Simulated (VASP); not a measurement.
# Co (Fd-3m) in VASP: a series of runs

Co is run at these levels: revPBE; tasks: single point, relaxation of cell and atoms.

Everything below comes from runs of VASP 6.6.1. Logs are shortened: lines on timing, memory, paths and dates and some standing lists are left out, and cuts for length are marked.

## 1. The cell of the first run

It takes space group Fd-3m (No. 227, cubic). The conventional cell has a = 4.824 Å, b = 4.824 Å, c = 4.824 Å, α = 90.00°, β = 90.00°, γ = 90.00°. Within 2.8 Å of Co (site symmetry -43m) lie 4 Co at 2.09 Å.

This isn't the form of Co at room conditions, which is hcp.

## 2. Single point, revPBE (14.03 Å³/atom)

INCAR

```
SYSTEM = Co
  PREC = Accurate
  ENCUT = 600
  EDIFF = 1E-6
  ISMEAR = -1
  SIGMA = 0.1
  LREAL = .False.
  LASPH = .True.
  NELM = 120
  ALGO = Normal
  ISIF = 2
  LWAVE = .False.
  LCHARG = .False.
  GGA = RE
  NBANDS = 16
  GGA_COMPAT = .False.
```

KPOINTS

```
regular mesh
0
Gamma
  12 12 12
  0 0 0
```

POSCAR

```
Co
1.0
    0.0000000000      2.4117655147      2.4117655147
    2.4117655147      0.0000000000      2.4117655147
    2.4117655147      2.4117655147      0.0000000000
Co
2
Direct
    0.1250000000      0.1250000000      0.1250000000
    0.8750000000      0.8750000000      0.8750000000
```

Potentials or basis: VASP PAW PBE potentials, release 64 (Co).

Started as:

```sh
> cat potpaw_PBE.64/Co/POTCAR > POTCAR
> mpirun -np 1 vasp_std > vasp.out
```

OUTCAR:

```text
SYSTEM = Co
   PREC = Accurate
   ENCUT = 600
   EDIFF = 1E-6
   ISMEAR = -1
   LREAL = .False.
   LASPH = .True.
   NELM = 120
   ISIF = 2
   GGA = RE

 ion  position               nearest neighbor table
   1  0.125  0.125  0.125-   2 2.09   2 2.09   2 2.09   2 2.09
   2  0.875  0.875  0.875-   1 2.09   1 2.09   1 2.09   1 2.09

  LATTYP: Found a face centered cubic cell.
 ALAT       =     4.8235310294

  Lattice vectors:

 A1 = (   0.0000000000,   2.4117655147,   2.4117655147)
 A2 = (   2.4117655147,   0.0000000000,   2.4117655147)
 A3 = (   2.4117655147,   2.4117655147,   0.0000000000)

Analysis of symmetry for initial positions (statically):
=====================================================================
 Subroutine PRICEL returns:
 Original cell was already a primitive cell.

 Routine SETGRP: Setting up the symmetry group for a
 face centered cubic supercell.

 Subroutine GETGRP returns: Found 48 space group operations
 (whereof 12 operations were pure point group operations)
 out of a pool of 48 trial point group operations.

The static configuration has the point symmetry D_3d.
 The point group associated with its full space group is O_h .

Analysis of symmetry for dynamics (positions and initial velocities):
=====================================================================
 Subroutine PRICEL returns:
 Original cell was already a primitive cell.

 Routine SETGRP: Setting up the symmetry group for a
 face centered cubic supercell.

 Subroutine GETGRP returns: Found 48 space group operations
 (whereof 12 operations were pure point group operations)
 out of a pool of 48 trial point group operations.

The dynamic configuration has the point symmetry D_3d.
 The point group associated with its full space group is O_h .

 Subroutine INISYM returns: Found 48 space group operations
 (whereof 12 operations are pure point group operations),
 and found     1 'primitive' translations

----------------------------------------------------------------------------------------

                                     Primitive cell

  volume of cell :      28.0566

  direct lattice vectors                    reciprocal lattice vectors
     0.000000000  2.411765515  2.411765515    -0.207317004  0.207317004  0.207317004
     2.411765515  0.000000000  2.411765515     0.207317004 -0.207317004  0.207317004
     2.411765515  2.411765515  0.000000000     0.207317004  0.207317004 -0.207317004

  length of vectors
     3.410751500  3.410751500  3.410751500     0.359083584  0.359083584  0.359083584

  position of ions in fractional coordinates (direct lattice)
     0.125000000  0.125000000  0.125000000
     0.875000000  0.875000000  0.875000000

  ion indices of the primitive-cell ions
   primitive index   ion index
                 1           1
                 2           2

----------------------------------------------------------------------------------------

 KPOINTS: regular mesh

Automatic generation of k-mesh.
 Grid dimensions read from file:
 generate k-points for:   12   12   12

 Generating k-lattice:

  Cartesian coordinates                     Fractional coordinates (reciprocal lattice)
    -0.017276417  0.017276417  0.017276417     0.083333333  0.000000000  0.000000000
     0.017276417 -0.017276417  0.017276417     0.000000000  0.083333333  0.000000000
     0.017276417  0.017276417 -0.017276417     0.000000000  0.000000000  0.083333333

  Length of vectors
     0.029923632  0.029923632  0.029923632

  Shift w.r.t. Gamma in fractional coordinates (k-lattice)
     0.000000000  0.000000000  0.000000000

 Subroutine IBZKPT returns following result:
 ===========================================

 Found     72 irreducible k-points:

 Following reciprocal coordinates:
            Coordinates               Weight
  0.000000  0.000000  0.000000      1.000000
  0.083333  0.000000  0.000000      8.000000
  0.166667  0.000000  0.000000      8.000000
  0.250000  0.000000  0.000000      8.000000
  0.333333  0.000000  0.000000      8.000000
  0.416667  0.000000  0.000000      8.000000
[... 16 lines left out ...]
  0.500000  0.166667  0.000000     24.000000
 -0.416667  0.166667  0.000000     24.000000
 [... further k-points ...]
   k-points           NKPTS =     72   k-points in BZ     NKDIM =     72   number of bands    NBANDS=     16
   number of dos      NEDOS =    301   number of ions     NIONS =      2
   total plane-waves  NPLWV =  21952
   dimension x,y,z NGX =    28 NGY =   28 NGZ =   28
   dimension x,y,z NGXF=    56 NGYF=   56 NGZF=   56
   ions per type =               2
   NGX,Y,Z   is equivalent  to a cutoff of  13.65, 13.65, 13.65 a.u.
   NGXF,Y,Z  is equivalent  to a cutoff of  27.30, 27.30, 27.30 a.u.
 SYSTEM =  Co
   PREC   = accura    normal or accurate (medium, high low for compatibility)
   ISTART =      0    job   : 0-new  1-cont  2-samecut
   ICHARG =      2    charge: 1-file 2-atom 10-const
   ISPIN  =      1    spin polarized calculation?
   LNONCOLLINEAR =      F non collinear calculations
   LSORBIT =      F    spin-orbit coupling
   LASPH  =      T    aspherical Exc in radial PAW
   ENCUT  =  600.0 eV  44.10 Ry    6.64 a.u.   6.81  6.81  6.81*2*pi/ulx,y,z
   NELM   =    120;   NELMIN=  2; NELMDL= -5     # of ELM steps
   EDIFF  = 0.1E-05   stopping-criterion for ELM
   LREAL  =      F    real-space projection
   EDIFFG = 0.1E-04   stopping-criterion for IOM
   NSW    =      0    number of steps for IOM
   IBRION =     -1    ionic relax: 0-MD 1-quasi-New 2-CG
   NFREE  =      0    steps in history (QN), initial steepest desc. (CG)
   ISIF   =      2    stress and relaxation
   ISYM   =      2    0-nonsym 1-usesym 2-fastsym
   POTIM  = 0.5000    time-step for ionic-motion
   TEBEG  =    0.0;   TEEND  =   0.0 temperature during run
   PSTRESS=    0.0 pullay stress
   NELECT =      18.0000    total number of electrons
   NUPDOWN=      -1.0000    fix difference up-down
   EMIN   =  10.00;   EMAX   =-10.00  energy-range for DOS
   EFERMI =   0.00;   METHOD = LEGACY
   ISMEAR =    -1;   SIGMA  =   0.10  broadening in eV -4-tet -1-fermi 0-gaus
   EFERMI_NEDOS =   21; number of points for ismear=-14 and -15
   IALGO  =     38    algorithm
   IMIX   =      4    mixing-type and parameters
     AMIX     =   0.40;   BMIX     =  1.00
     AMIX_MAG =   1.60;   BMIX_MAG =  1.00
  volume/ion in A,a.u.               =      14.03        94.67
  Fermi-wavevector in a.u.,A,eV,Ry     =   1.411954  2.668206 27.124771  1.993614
  Thomas-Fermi vector in A             =   2.533752
   LORBIT       =      0    0 simple, 1 ext, 2 COOP (PROOUT), +10 PAW based schemes
   GGA     = RE    functional components
   LHFCALC =     F    Hartree Fock is set to
   AEXX    =    0.0000 exact exchange contribution
   IVDW    =     0    specifies the selected vdW correction
   LEPSILON=     F    determine dielectric tensor
   LRPA    =     F    only Hartree local field effects (RPA)
 non-spin polarized calculation
  energy-cutoff  :      600.00
  volume of cell :       28.06
 maximum number of plane-waves:       960
   NGX = 13   NGY = 13   NGZ = 13

 number of electron      18.0000006 magnetization

 Free energy of the ion-electron system (eV)
  ---------------------------------------------------
  ext. energy  EPLUGINS =         0.00000000
  ---------------------------------------------------
  free energy    TOTEN  =       -10.58708619 eV

  energy without entropy =      -10.45599838  energy(sigma->0) =      -10.52154228

 E-fermi :   7.1180     XC(G=0): -11.5778

 val. band max:        7.1130639346   @ k =   0.3333   0.1667   0.0833
 cond. band min:       7.1414051394   @ k =  -0.1667   0.1667   0.0000
 fundamental gap:      0.0283412047
 Fermi energy:         7.1179985295

 k-point     1 :       0.0000    0.0000    0.0000
  band No.  band energies     occupation
      1      -0.0725      2.00000
      2       3.8562      2.00000
      3       3.8562      2.00000
      4       4.0589      2.00000
      5       4.0589      2.00000
      6       4.0589      2.00000
[... 8 lines left out ...]
     15      21.2492      0.00000
     16      21.2492      0.00000

 k-point     2 :       0.0833    0.0000    0.0000
  band No.  band energies     occupation
      1       0.0712      2.00000
      2       3.7709      2.00000
      3       3.7709      2.00000
      4       4.0668      2.00000
      5       4.1788      2.00000
      6       4.1788      2.00000
[... 8 lines left out ...]
     15      21.9483      0.00000
     16      22.3543      0.00000

 k-point     3 :       0.1667    0.0000    0.0000
  band No.  band energies     occupation
      1       0.4928      2.00000
      2       3.6861      2.00000
      3       3.6861      2.00000
      4       4.0985      2.00000
      5       4.3423      2.00000
      6       4.3423      2.00000
[... 8 lines left out ...]
     15      21.3645      0.00000
     16      23.4111      0.00000

 k-point     4 :       0.2500    0.0000    0.0000
  band No.  band energies     occupation
      1       1.1583      2.00000
      2       3.6695      2.00000
      3       3.6695      2.00000
      4       4.1679      2.00000
      5       4.4198      2.00000
      6       4.4198      2.00000
[... 8 lines left out ...]
     15      20.7574      0.00000
     16      22.6294      0.00000

 k-point     5 :       0.3333    0.0000    0.0000
  band No.  band energies     occupation
      1       1.9897      2.00000
      2       3.7275      2.00000
      3       3.7275      2.00000
      4       4.2425      2.00000
      5       4.3654      2.00000
      6       4.3654      2.00000
[... 8 lines left out ...]
     15      20.2908      0.00000
     16      21.8662      0.00000

 k-point     6 :       0.4167    0.0000    0.0000
  band No.  band energies     occupation
      1       2.8246      2.00000
      2       3.8518      2.00000
      3       3.8518      2.00000
      4       4.1257      2.00000
      5       4.2140      2.00000
      6       4.2140      2.00000
[... 8 lines left out ...]
     15      20.0058      0.00000
     16      21.3928      0.00000

 k-point     7 :       0.5000    0.0000    0.0000
  band No.  band energies     occupation
      1       3.3115      2.00000
      2       3.8819      2.00000
      3       4.0019      2.00000
      4       4.0019      2.00000
      5       4.0492      2.00000
      6       4.0492      2.00000
[... 8 lines left out ...]
     15      19.9107      0.00000
     16      21.2337      0.00000

 k-point     8 :       0.0833    0.0833    0.0000
  band No.  band energies     occupation
      1       0.1193      2.00000
      2       3.6432      2.00000
      3       3.9191      2.00000
      4       4.0730      2.00000
      5       4.0730      2.00000
      6       4.2858      2.00000
[... 8 lines left out ...]
     15      20.5881      0.00000
     16      22.6269      0.00000

 k-point     9 :       0.1667    0.0833    0.0000
  band No.  band energies     occupation
      1       0.4489      2.00000
      2       3.5282      2.00000
      3       3.8881      2.00000
      4       4.0925      2.00000
      5       4.1964      2.00000
      6       4.4485      2.00000
[... 8 lines left out ...]
     15      21.1523      0.00000
     16      21.3255      0.00000
[... 172 lines left out ...]
 k-point    19 :       0.1667    0.1667    0.0000
  band No.  band energies     occupation
      1       0.6843      2.00000
      2       3.3832      2.00000
      3       4.1033      2.00000
      4       4.1037      2.00000
      5       4.1037      2.00000
      6       4.5915      2.00000
[... 8 lines left out ...]
     15      19.6688      0.00000
     16      19.8674      0.00000

 k-point    20 :       0.2500    0.1667    0.0000
  band No.  band energies     occupation
      1       1.1798      2.00000
      2       3.2962      2.00000
      3       4.0693      2.00000
      4       4.1220      2.00000
      5       4.2628      2.00000
      6       4.7363      2.00000
[... 8 lines left out ...]
     15      19.1257      0.00000
     16      20.1897      0.00000

 k-point    21 :       0.3333    0.1667    0.0000
  band No.  band energies     occupation
      1       1.8793      2.00000
      2       3.2801      2.00000
      3       4.0853      2.00000
      4       4.1439      2.00000
      5       4.3138      2.00000
      6       4.7664      2.00000
[... 8 lines left out ...]
     15      18.8349      0.00000
     16      21.6573      0.00000

 k-point    22 :       0.4167    0.1667    0.0000
  band No.  band energies     occupation
      1       2.6518      2.00000
      2       3.3194      2.00000
      3       4.0866      2.00000
      4       4.1364      2.00000
      5       4.3147      2.00000
      6       4.6998      2.00000
[... 8 lines left out ...]
     15      18.7094      0.00000
     16      23.3466      0.00000

 k-point    23 :       0.5000    0.1667    0.0000
  band No.  band energies     occupation
      1       3.2668      2.00000
      2       3.3709      2.00000
      3       3.9609      2.00000
      4       4.0579      2.00000
      5       4.4151      2.00000
      6       4.6255      2.00000
[... 8 lines left out ...]
     15      18.7469      0.00000
     16      23.7160      0.00000

 k-point    24 :      -0.4167    0.1667    0.0000
  band No.  band energies     occupation
      1       3.2425      2.00000
      2       3.6626      2.00000
      3       3.7809      2.00000
      4       3.9875      2.00000
      5       4.5027      2.00000
      6       4.5773      2.00000
[... 8 lines left out ...]
     15      18.9528      0.00000
     16      23.1969      0.00000

 [... further k-points ...]

------------------------ aborting loop because EDIFF is reached ----------------------------------------

  FORCE on cell =-STRESS in cart. coord.  units (eV):
  Direction    XX          YY          ZZ          XY          YZ          ZX
  --------------------------------------------------------------------------------------
  -------------------------------------------------------------------------------------
  Total        1.8663069      1.8663069      1.8663069     -0.0000000     -0.0000000      0.0000000
  in kB      106.5757539    106.5757539    106.5757539     -0.0000000     -0.0000000      0.0000000
  external PRESSURE =     106.5757539 kB  Pullay stress =       0.0000000 kB

 VOLUME and BASIS-vectors are now :
 -----------------------------------------------------------------------------
  energy-cutoff  :      600.00
  volume of cell :       28.06
      direct lattice vectors                 reciprocal lattice vectors
     0.000000000  2.411765515  2.411765515    -0.207317004  0.207317004  0.207317004
     2.411765515  0.000000000  2.411765515     0.207317004 -0.207317004  0.207317004
     2.411765515  2.411765515  0.000000000     0.207317004  0.207317004 -0.207317004

 POSITION                                       TOTAL-FORCE (eV/Angst)
 -----------------------------------------------------------------------------------
      0.60294      0.60294      0.60294         0.000000     -0.000000     -0.000000
      4.22059      4.22059      4.22059        -0.000000      0.000000      0.000000
 -----------------------------------------------------------------------------------
    total drift:                                0.000000      0.000000     -0.000000

  FREE ENERGIE OF THE ION-ELECTRON SYSTEM (eV)
  ---------------------------------------------------
  free  energy   TOTEN  =       -10.5870861932 eV

  energy  without entropy=      -10.4559983752  energy(sigma->0) =      -10.52154228
```

It used 47 s of CPU time on 1 thread of Intel Xeon 8481C (shared host).

Results:

| Item | Value |
| --- | --- |
| Free energy | -10.5871 eV |
| Pressure | 10.7 GPa |
| Band gap on the k mesh | zero (bands 9 and 10 overlap by 0.80 eV) |

Caveat: the cell stands under pressure; the PAW data sets were made with another functional, which shifts forces and pressure a little; the run has no spin polarisation. Spin polarisation is off, so any magnetic state and its effect on volume and gap are missing.

(Continued in part 2 of 3.)

The gap in the log of VASP goes by the Fermi energy; the results here count the filled bands.